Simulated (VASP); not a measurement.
# Se (Im-3m) in VASP: notebook

The runs below take Se through single point, with PBEsol.

Program: VASP 6.6.1. These are calculated values, not measurements. Logs are shortened: lines on timing, memory, paths and dates and some standing lists are left out, and cuts for length are marked.

## Step 1: The cell of the first run

Symmetry: Im-3m, No. 229, cubic system. Conventional cell: a = 2.699 Å, b = 2.699 Å, c = 2.699 Å, α = 90.00°, β = 90.00°, γ = 90.00°. Se (site symmetry m-3m) has 14 Se at 2.34 to 2.70 Å within 3.1 Å.

This isn't the form of Se at room conditions, which is trigonal, of chains.

## Step 2: Single point, PBEsol

File INCAR:

```
ALGO = Normal
EDIFF = 1E-6
ENCUT = 500
GGA = PS
GGA_COMPAT = False
ISIF = 2
ISMEAR = 0
LASPH = True
LCHARG = False
LREAL = False
LWAVE = False
NBANDS = 9
NELM = 120
PREC = Accurate
SIGMA = 0.1
```

File KPOINTS:

```
k-points
0
Gamma
  20 20 20
```

File POSCAR:

```
Se
1.0
   -1.3494658510      1.3494658510      1.3494658510
    1.3494658510     -1.3494658510      1.3494658510
    1.3494658510      1.3494658510     -1.3494658510
Se
1
Direct
    0.0000000000      0.0000000000      0.0000000000
```

Potentials or basis: VASP PAW PBE potentials, release 64 (Se).

Run with:

```sh
> cat potpaw_PBE.64/Se/POTCAR > POTCAR
> mpirun -np 1 vasp_std > vasp.out
```

OUTCAR:

```text
EDIFF = 1E-6
   ENCUT = 500
   GGA = PS
   ISIF = 2
   ISMEAR = 0
   LASPH = True
   LREAL = False
   NELM = 120
   PREC = Accurate

 ion  position               nearest neighbor table
   1  0.000  0.000  0.000-

  LATTYP: Found a body centered cubic cell.
 ALAT       =     2.6989317020

  Lattice vectors:

 A1 = (  -1.3494658510,   1.3494658510,   1.3494658510)
 A2 = (   1.3494658510,  -1.3494658510,   1.3494658510)
 A3 = (   1.3494658510,   1.3494658510,  -1.3494658510)

Analysis of symmetry for initial positions (statically):
=====================================================================
 Subroutine PRICEL returns:
 Original cell was already a primitive cell.

 Routine SETGRP: Setting up the symmetry group for a
 body centered cubic supercell.

 Subroutine GETGRP returns: Found 48 space group operations
 (whereof 48 operations were pure point group operations)
 out of a pool of 48 trial point group operations.

The static configuration has the point symmetry O_h .

Analysis of symmetry for dynamics (positions and initial velocities):
=====================================================================
 Subroutine PRICEL returns:
 Original cell was already a primitive cell.

 Routine SETGRP: Setting up the symmetry group for a
 body centered cubic supercell.

 Subroutine GETGRP returns: Found 48 space group operations
 (whereof 48 operations were pure point group operations)
 out of a pool of 48 trial point group operations.

The dynamic configuration has the point symmetry O_h .

 Subroutine INISYM returns: Found 48 space group operations
 (whereof 48 operations are pure point group operations),
 and found     1 'primitive' translations

----------------------------------------------------------------------------------------

                                     Primitive cell

  volume of cell :       9.8298

  direct lattice vectors                    reciprocal lattice vectors
    -1.349465851  1.349465851  1.349465851     0.000000000  0.370516971  0.370516971
     1.349465851 -1.349465851  1.349465851     0.370516971  0.000000000  0.370516971
     1.349465851  1.349465851 -1.349465851     0.370516971  0.370516971  0.000000000

  length of vectors
     2.337343417  2.337343417  2.337343417     0.523990126  0.523990126  0.523990126

  position of ions in fractional coordinates (direct lattice)
     0.000000000  0.000000000  0.000000000

  ion indices of the primitive-cell ions
   primitive index   ion index
                 1           1

----------------------------------------------------------------------------------------

 KPOINTS: k-points

Automatic generation of k-mesh.
 Grid dimensions read from file:
 generate k-points for:   20   20   20

 Generating k-lattice:

  Cartesian coordinates                     Fractional coordinates (reciprocal lattice)
     0.000000000  0.018525849  0.018525849     0.050000000  0.000000000  0.000000000
     0.018525849  0.000000000  0.018525849     0.000000000  0.050000000  0.000000000
     0.018525849  0.018525849  0.000000000     0.000000000  0.000000000  0.050000000

  Length of vectors
     0.026199506  0.026199506  0.026199506

  Shift w.r.t. Gamma in fractional coordinates (k-lattice)
     0.000000000  0.000000000  0.000000000

 Subroutine IBZKPT returns following result:
 ===========================================

 Found    256 irreducible k-points:

 Following reciprocal coordinates:
            Coordinates               Weight
  0.000000  0.000000  0.000000      1.000000
  0.050000  0.000000  0.000000     12.000000
  0.100000  0.000000  0.000000     12.000000
  0.150000  0.000000  0.000000     12.000000
  0.200000  0.000000  0.000000     12.000000
  0.250000  0.000000  0.000000     12.000000
[... 16 lines left out ...]
  0.200000  0.100000 -0.000000     48.000000
  0.250000  0.100000  0.000000     48.000000
 [... further k-points ...]
   k-points           NKPTS =    256   k-points in BZ     NKDIM =    256   number of bands    NBANDS=      9
   number of dos      NEDOS =    301   number of ions     NIONS =      1
   total plane-waves  NPLWV =   5832
   dimension x,y,z NGX =    18 NGY =   18 NGZ =   18
   dimension x,y,z NGXF=    36 NGYF=   36 NGZF=   36
   ions per type =               1
   NGX,Y,Z   is equivalent  to a cutoff of  12.80, 12.80, 12.80 a.u.
   NGXF,Y,Z  is equivalent  to a cutoff of  25.61, 25.61, 25.61 a.u.
 SYSTEM =  unknown system
   PREC   = accura    normal or accurate (medium, high low for compatibility)
   ISTART =      0    job   : 0-new  1-cont  2-samecut
   ICHARG =      2    charge: 1-file 2-atom 10-const
   ISPIN  =      1    spin polarized calculation?
   LNONCOLLINEAR =      F non collinear calculations
   LSORBIT =      F    spin-orbit coupling
   LASPH  =      T    aspherical Exc in radial PAW
   ENCUT  =  500.0 eV  36.75 Ry    6.06 a.u.   4.26  4.26  4.26*2*pi/ulx,y,z
   NELM   =    120;   NELMIN=  2; NELMDL= -5     # of ELM steps
   EDIFF  = 0.1E-05   stopping-criterion for ELM
   LREAL  =      F    real-space projection
   EDIFFG = 0.1E-04   stopping-criterion for IOM
   NSW    =      0    number of steps for IOM
   IBRION =     -1    ionic relax: 0-MD 1-quasi-New 2-CG
   NFREE  =      0    steps in history (QN), initial steepest desc. (CG)
   ISIF   =      2    stress and relaxation
   ISYM   =      2    0-nonsym 1-usesym 2-fastsym
   POTIM  = 0.5000    time-step for ionic-motion
   TEBEG  =    0.0;   TEEND  =   0.0 temperature during run
   PSTRESS=    0.0 pullay stress
   NELECT =       6.0000    total number of electrons
   NUPDOWN=      -1.0000    fix difference up-down
   EMIN   =  10.00;   EMAX   =-10.00  energy-range for DOS
   EFERMI =   0.00;   METHOD = LEGACY
   ISMEAR =     0;   SIGMA  =   0.10  broadening in eV -4-tet -1-fermi 0-gaus
   EFERMI_NEDOS =   21; number of points for ismear=-14 and -15
   IALGO  =     38    algorithm
   IMIX   =      4    mixing-type and parameters
     AMIX     =   0.40;   BMIX     =  1.00
     AMIX_MAG =   1.60;   BMIX_MAG =  1.00
  volume/ion in A,a.u.               =       9.83        66.33
  Fermi-wavevector in a.u.,A,eV,Ry     =   1.388705  2.624272 26.238859  1.928502
  Thomas-Fermi vector in A             =   2.512806
   LORBIT       =      0    0 simple, 1 ext, 2 COOP (PROOUT), +10 PAW based schemes
   GGA     = PS    functional components
   LHFCALC =     F    Hartree Fock is set to
   AEXX    =    0.0000 exact exchange contribution
   IVDW    =     0    specifies the selected vdW correction
   LEPSILON=     F    determine dielectric tensor
   LRPA    =     F    only Hartree local field effects (RPA)
 non-spin polarized calculation
 Gauss-broadening in eV      SIGMA  =   0.10
  energy-cutoff  :      500.00
  volume of cell :        9.83
 maximum number of plane-waves:       258
 NGX is ok and might be reduce to    18

 number of electron       5.9999999 magnetization

 Free energy of the ion-electron system (eV)
  ---------------------------------------------------
  ext. energy  EPLUGINS =         0.00000000
  ---------------------------------------------------
  free energy    TOTEN  =         0.74450916 eV

  energy without entropy =        0.74625249  energy(sigma->0) =        0.74538082

 E-fermi :  17.7815     XC(G=0): -14.2334

 val. band max:       17.7774920739   @ k =  -0.3500   0.3500   0.1000
 cond. band min:      17.7992832727   @ k =   0.3000   0.1500   0.0500
 fundamental gap:      0.0217911988
 Fermi energy:        17.7815295683

 k-point     1 :       0.0000    0.0000    0.0000
  band No.  band energies     occupation
      1      -8.4237      2.00000
      2      26.8106      0.00000
      3      26.8106      0.00000
      4      26.8106      0.00000
      5      32.3133      0.00000
      6      32.3133      0.00000
      7      32.3133      0.00000
      8      36.1511      0.00000
      9      36.1511      0.00000

 k-point     2 :       0.0500    0.0000    0.0000
  band No.  band energies     occupation
      1      -8.3198      2.00000
      2      25.8309      0.00000
      3      26.2190      0.00000
      4      26.6675      0.00000
      5      31.6485      0.00000
      6      32.1169      0.00000
      7      33.0683      0.00000
      8      34.5844      0.00000
      9      35.0431      0.00000

 k-point     3 :       0.1000    0.0000    0.0000
  band No.  band energies     occupation
      1      -8.0080      2.00000
      2      23.5034      0.00000
      3      24.9756      0.00000
      4      26.2522      0.00000
      5      30.4086      0.00000
      6      31.1630      0.00000
      7      34.4012      0.00000
      8      34.6663      0.00000
      9      34.8014      0.00000

 k-point     4 :       0.1500    0.0000    0.0000
  band No.  band energies     occupation
      1      -7.4881      2.00000
      2      20.6412      0.00000
      3      23.6188      0.00000
      4      25.6226      0.00000
      5      29.1568      0.00000
      6      30.0558      0.00000
      7      34.2570      0.00000
      8      35.3688      0.00000
      9      36.9773      0.00000
[... 205 lines left out ...]
 k-point    22 :       0.1500    0.1000    0.0000
  band No.  band energies     occupation
      1      -6.4484      2.00000
      2      17.6746      1.86938
      3      20.0303      0.00000
      4      23.3940      0.00000
      5      29.3211      0.00000
      6      30.6119      0.00000
      7      33.8504      0.00000
      8      37.1630      0.00000
      9      39.5366      0.00000

 k-point    23 :       0.2000    0.1000   -0.0000
  band No.  band energies     occupation
      1      -5.5130      2.00000
      2      14.8708      2.00000
      3      18.7975      0.00000
      4      22.5056      0.00000
      5      28.5949      0.00000
      6      30.5455      0.00000
      7      33.9375      0.00000
      8      38.9783      0.00000
      9      41.0679      0.00000

 k-point    24 :       0.2500    0.1000    0.0000
  band No.  band energies     occupation
      1      -4.3711      2.00000
      2      12.0808      2.00000
      3      17.8276      0.51433
      4      21.7330      0.00000
      5      27.9136      0.00000
      6      30.3784      0.00000
      7      34.4012      0.00000
      8      40.6465      0.00000
      9      43.1204      0.00000

 [... further k-points ...]
[... 5 lines left out ...]
  --------------------------------------------------------------------------------------
  -------------------------------------------------------------------------------------
  Total       15.6594821     15.6594821     15.6594821      0.0000000     -0.0000000     -0.0000000
  in kB     2552.3621141   2552.3621141   2552.3621141      0.0000000     -0.0000000     -0.0000000
  external PRESSURE =    2552.3621141 kB  Pullay stress =       0.0000000 kB

 VOLUME and BASIS-vectors are now :
 -----------------------------------------------------------------------------
  energy-cutoff  :      500.00
  volume of cell :        9.83
      direct lattice vectors                 reciprocal lattice vectors
    -1.349465851  1.349465851  1.349465851     0.000000000  0.370516971  0.370516971
     1.349465851 -1.349465851  1.349465851     0.370516971  0.000000000  0.370516971
     1.349465851  1.349465851 -1.349465851     0.370516971  0.370516971  0.000000000

 POSITION                                       TOTAL-FORCE (eV/Angst)
 -----------------------------------------------------------------------------------
      0.00000      0.00000      0.00000         0.000000     -0.000000      0.000000
 -----------------------------------------------------------------------------------
    total drift:                                0.000000     -0.000000      0.000000

  FREE ENERGIE OF THE ION-ELECTRON SYSTEM (eV)
  ---------------------------------------------------
  free  energy   TOTEN  =         0.7445091628 eV

  energy  without entropy=        0.7462524868  energy(sigma->0) =        0.74538082
```

It took 12 s on 1 thread of Intel Xeon 8259CL, shared host; peak memory 0.14 GiB.

What came out:

| Quantity | Value |
| --- | --- |
| Free energy | 0.7445 eV |
| Pressure | 255.2 GPa |
| Band gap on the k mesh | zero (bands 3 and 4 overlap by 18.69 eV) |

Caveat: the cell stands under pressure; the PAW data sets were made with another functional, which shifts forces and pressure a little.

[end of part 1 of 3]

The gap in the log of VASP goes by the Fermi energy; the results here count the filled bands.